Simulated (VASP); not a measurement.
Mo: relaxation of cell and atoms with r2SCAN

Mo:

```
Mo
1.0
     3.15000    0.00000    0.00000
     0.00000    3.15000    0.00000
     0.00000    0.00000    3.15000
Mo
2
Cartesian
  0.0000 0.0000 0.0000
  1.5750 1.5750 1.5750
```

- Program: VASP 6.6.1
- Task: relaxation of cell and atoms
- Functional: r2SCAN
- Potentials or basis: VASP PAW PBE potentials, release 64 (Mo_sv)
- Cutoff: 550 eV
- k mesh: 8 × 8 × 8
- Occupations: fermi-dirac, width 0.05 eV
- Spin: no spin polarisation
- Dipole correction: no
- Further INCAR settings: ALGO = Normal; EDIFF = 1e-07; IBRION = 2; EDIFFG = -0.01; NSW = 60; ISIF = 3

The relaxed volume is 15.73 Å³/atom, the relaxed cell is a = 3.157 Å, b = 3.157 Å, c = 3.157 Å, α = 90.00°, β = 90.00°, γ = 90.00° and the space group after relaxing (to 0.1 Å) is Im-3m (No. 229). The energy gained by relaxing is 0.5 meV/atom, the ionic steps are 3 and the pressure after relaxing is 0.0 GPa. The band gap on the k mesh is zero (bands 14 and 15 overlap by 2.22 eV).

Step by step:
```
step  energy change (eV)  largest force (eV/Å)  pressure (GPa)  volume (Å³)
   1              0.0000                0.0000            1.73        31.26
   2              0.0075                0.0000           -4.71        32.03
   3             -0.0011                0.0000            0.00        31.45
```

Final structure:
```
CELL_PARAMETERS angstrom
3.15665 0.00000 0.00000
0.00000 3.15665 0.00000
0.00000 0.00000 3.15665
ATOMIC_POSITIONS crystal
Mo 0.00000 0.00000 0.00000
Mo 0.50000 0.50000 0.50000
```

Levels at points of the mesh, in eV from the Fermi level:
```csv
k point,band 12,band 13,band 14,band 15,band 16,band 17
"(0.00, 0.00, 0.00)",-1.41,-1.41,-1.41,1.91,1.91,4.11
"(0.50, 0.00, 0.00)",-2.67,-0.66,-0.66,-0.66,-0.66,0.90
"(0.50, 0.50, 0.00)",-3.55,1.56,1.56,1.88,1.88,2.58
"(0.50, 0.50, 0.50)",-2.79,-2.79,-2.79,2.71,2.71,2.71
```

It took 2.4 min on 1 thread of Intel Xeon 8481C, on a shared host, peak memory 0.16 GiB.

Caveat: the PAW data sets were made with another functional, which shifts forces and pressure a little.
